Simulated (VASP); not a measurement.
## Pb: single point with PBEsol

Crystal: Pb.

```
Pb
1.0
     0.00000    2.46518    2.46518
     2.46518    0.00000    2.46518
     2.46518    2.46518    0.00000
Pb
1
Cartesian
  0.0000 0.0000 0.0000
```

* Program: VASP 6.6.1
* Task: single point
* Functional: PBEsol
* Potentials or basis: VASP PAW PBE potentials, release 64 (Pb_d)
* Cutoff: 500 eV
* k mesh: 18 × 18 × 18
* Occupations: methfessel-paxton, width 0.1 eV
* Spin: no spin polarisation
* Dipole correction: no
* Further INCAR settings: ALGO = Normal; EDIFF = 1e-06; NBANDS = 13

```yaml
Pressure: -0.1 GPa
Band_gap_on_the_k_mesh: zero (bands 7 and 8 overlap by 9.09 eV)
```

Levels at points of the mesh, in eV from the Fermi level:
| k point | band 5 | band 6 | band 7 | band 8 | band 9 | band 10 |
| --- | --- | --- | --- | --- | --- | --- |
| (0.00, 0.00, 0.00) | -16.89 | -11.89 | 7.46 | 7.46 | 7.46 | 9.73 |
| (0.50, 0.00, 0.00) | -16.75 | -8.19 | -4.32 | 5.60 | 5.60 | 9.20 |
| (0.50, 0.50, 0.00) | -16.72 | -6.75 | -3.37 | 2.01 | 2.01 | 5.36 |

Run time: 59 s on 1 thread of Intel Xeon 8481C, on a shared host, peak memory 0.2 GiB.

Caveat: the PAW data sets were made with another functional, which shifts forces and pressure a little; spin-orbit coupling is left out, which moves the levels of the heavy elements.
